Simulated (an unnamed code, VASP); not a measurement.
**One calculation of WSe2, two programs**

```
Se W
1.0
     3.25733    0.00000    0.00000
    -1.62867    2.82093    0.00000
     0.00000    0.00000   24.68000
Se W
2 1
Direct
  0.66667 0.33333 0.31264
  0.66667 0.33333 0.44835
  0.33333 0.66667 0.38048
```

Alike in both runs: task single point; functional PBEsol; dispersion D3(BJ); k mesh 12 × 12 × 1; occupations gaussian, width 0.04 eV; no spin polarisation.

|  | VASP | unnamed code |
| --- | --- | --- |
| version | VASP 6.6.1 | unnamed code |
| potentials or method | VASP PAW PBE potentials, release 64 (Se, W_sv), cutoff 400 eV | scalar-relativistic, plane waves, PAW |
| valence electrons in the cell | 26 | 46 |

|  | VASP | unnamed code | unnamed code less VASP |
| --- | --- | --- | --- |
| gap on the k mesh at the Fermi level (eV) | 1.68 | 1.68 | -0.002 |
| least direct gap on the mesh (eV) | 1.74 | 1.74 | +0.004 |
| rms of the force components (eV/Å) | 0.027 | 0.008 | -0.0195 |

VASP's potentials were made for PBE, not for PBEsol, and the unnamed code warns of the same on its side. VASP's potentials hold 26 valence electrons a cell and the unnamed code's 46, so a difference there can come from the potentials and not from the codes.

Spin-orbit coupling is off throughout.

Run times:

- unnamed code: 7.9 s of wall time on 2 threads of an Arm Neoverse V1, started by `dft run input.yaml --threads 2 --pin off --max-ram 5120MiB --backend cpu --events-out ev --progress --plain --runs-dir out`.

Each run was timed once on a host shared with other jobs, which can slow it. A run may also have computed things that aren't shown. The unnamed code was a development build.
